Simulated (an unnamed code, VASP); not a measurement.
# Y in VASP and in the unnamed code

Contents of INCAR:

```
SYSTEM = Y
PREC = Accurate
ENCUT = 400
EDIFF = 1E-6
ISMEAR = 1
SIGMA = 0.1
LREAL = .FALSE.
LASPH = .TRUE.
NELM = 120
ALGO = Normal
ISIF = 2
LWAVE = .FALSE.
LCHARG = .TRUE.
LDIPOL = .TRUE.
IDIPOL = 3
DIPOL = 0.5 0.5 0.659
GGA = PE
IVDW = 12
LELF = .TRUE.
LVHAR = .TRUE.
LVACPOTAV = .TRUE.
NBANDS = 30
GGA_COMPAT = .FALSE.
NELMDL = -8
```

The input KPOINTS:

```
Automatic mesh
0
G
  12 12 1
  0 0 0
```

POSCAR

```
Y
1.0
    3.6048888419      0.0000000293      0.0000000000
   -1.8024444463      3.1219253002      0.0000000000
    0.0000000000      0.0000000000     30.5285857301
Y
4
Direct
    0.6666666667      0.3333333333      0.5127969015
    0.0000000000      1.0000000000      0.6147258089
    0.6666666667      0.3333333333      0.7085320805
    0.0000000000      1.0000000000      0.7993668789
```

Input for the unnamed code:

```yaml
crystal:
  lattice:
    - [3.6048888419, 2.93e-08, 0.0]
    - [-1.8024444463, 3.1219253002, 0.0]
    - [0.0, 0.0, 30.5285857301]
  atoms:
    - { symbol: "Y", position: [0.6666666667, 0.3333333333, 0.5127969015] }
    - { symbol: "Y", position: [0.0, 1.0, 0.6147258089] }
    - { symbol: "Y", position: [0.6666666667, 0.3333333333, 0.7085320805] }
    - { symbol: "Y", position: [0.0, 1.0, 0.7993668789] }
basis:
  ecutwfc: 420
kpoints:
  mp_grid: { grid: [12, 12, 1] }
hamiltonian:
  xc: pbe
  dispersion: d3bj
  pseudopotentials: { kind: paw, paw: { folder: soft_1 } }
scf:
  occupations: { method: methfessel_paxton, width: 0.1 }
  n_extra_bands: 8
  max_iter: 160
output:
  forces: true
  eigenvalues: true
  write_density: true
  write_potential: true
  elf: true
  volumetric_format: npy
efield:
  axis: 3
  dipole_correction: true
```

Alike in both runs: task single point; functional PBE; dispersion D3(BJ); k mesh 12 × 12 × 1; occupations methfessel-paxton of order 1, width 0.1 eV; no spin polarisation.

```csv
,VASP,unnamed code
version,VASP 6.6.1,unnamed code
potentials or method,"VASP PAW PBE potentials, release 64 (Y_sv)","scalar-relativistic, plane waves, PAW"
plane-wave cutoff (eV),400,420
valence electrons in the cell,44,44
```

The unnamed code gave:

* gap on the k mesh at the Fermi level (eV): none
* rms of the force components (eV/Å): 0.178

Task: What did VASP give for the same quantities?

Result: gap on the k mesh at the Fermi level (eV): none; rms of the force components (eV/Å): 0.179.

Atom by atom the forces differ by 0.003 eV/Å (rms over components). A gap of «none» marks a metal or a gap that the smearing closes. The unnamed code's warnings: vacuum below fermi.

How long it took:

|  | VASP | unnamed code |
| --- | --- | --- |
| wall time | not given | 16 s |
| run on | 1 core | 4 threads |
| processor | Intel Xeon Platinum 8375C (Ice Lake) | Arm Neoverse N1 |
| launch command | `mpirun -np 1 vasp_std > vasp.out` | `dft run input.yaml --threads 4 --pin off --max-ram 12288MiB --backend cpu --events-out ev --progress --plain --runs-dir out` |

Each time is that of a single run on a host shared with other jobs, which can slow it. A time includes anything else that the run computed. The unnamed code was a development build.
